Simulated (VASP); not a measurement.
A run of VASP 6.6.1 is set up as follows.

File INCAR:

```
  PREC = Accurate
  ENCUT = 520
  EDIFF = 1E-6
  ISMEAR = -1
  SIGMA = 0.02
  LREAL = F
  LASPH = T
  NELM = 200
  ALGO = Normal
  ISIF = 2
  LWAVE = F
  LCHARG = T
  ISPIN = 2
  MAGMOM = 0 0 0 0 0 0 0 0 0 0 0 0 0 0 0 0 0.06
  LORBIT = 11
  GGA = PE
  LELF = T
  LVHAR = T
  NBANDS = 52
  GGA_COMPAT = F
```

The input KPOINTS:

```
Automatic mesh
0
Gamma
  2 2 2
```

The input POSCAR:

```
Si16C
1.0
    0.0000000000      5.4300000000      5.4300000000
    5.4300000000      0.0000000000      5.4300000000
    5.4300000000      5.4300000000      0.0000000000
Si C
16 1
Direct
    0.0270902394     -0.0019521179      0.0272928177
    0.0702302026      0.1675598527      0.1742449355
   -0.0413443831      0.0009208103      0.5387476980
    0.1142265193      0.1503406998      0.6532688766
   -0.0213075506      0.5517495396     -0.0123756906
    0.1032228361      0.6370165746      0.1330939227
   -0.0248158379      0.4789226519      0.5069889503
    0.1949907919      0.5624125230      0.5464640884
    0.4733425414      0.0427532228     -0.0137292818
    0.6324309392      0.1403867403      0.1424677716
    0.4990515654      0.0255524862      0.5086464088
    0.6219337017      0.1105156538      0.6462615101
    0.4802854512      0.4967863720      0.0171546961
    0.5619797422      0.6691252302      0.1319244936
    0.5282228361      0.4829189687      0.5022191529
    0.6143186004      0.6198250460      0.6504327808
    1.0546869245      0.7394014733      0.7212615101
```

Potentials or basis: VASP PAW PBE potentials, release 64 (Si, C).

Run with:

```sh
$ cat potpaw_PBE.64/Si/POTCAR potpaw_PBE.64/C/POTCAR > POTCAR
$ mpirun -np 1 vasp_std > vasp.out
```

Task: What does it give for the net moment?

Result: 0.00 μB per cell.

Task: Predict the largest force.

Result: 4.081 eV/Å.

Task: Estimate the band gap on the k mesh.

Result: Zero (filled and empty bands overlap).

Stress tensor (GPa, compression positive):
```
 6.00 -0.32 -0.11
-0.32  6.48 -0.15
-0.11 -0.15  4.34
```

Caveat: the k points lie up to 0.50 Å⁻¹ apart.

Time and hardware: a run of the PBE single point behind this (17 atoms in its input) needed 6.8 min on one MPI rank of Intel Xeon 6975P-C (Granite Rapids). The host was shared, so the time is rough.
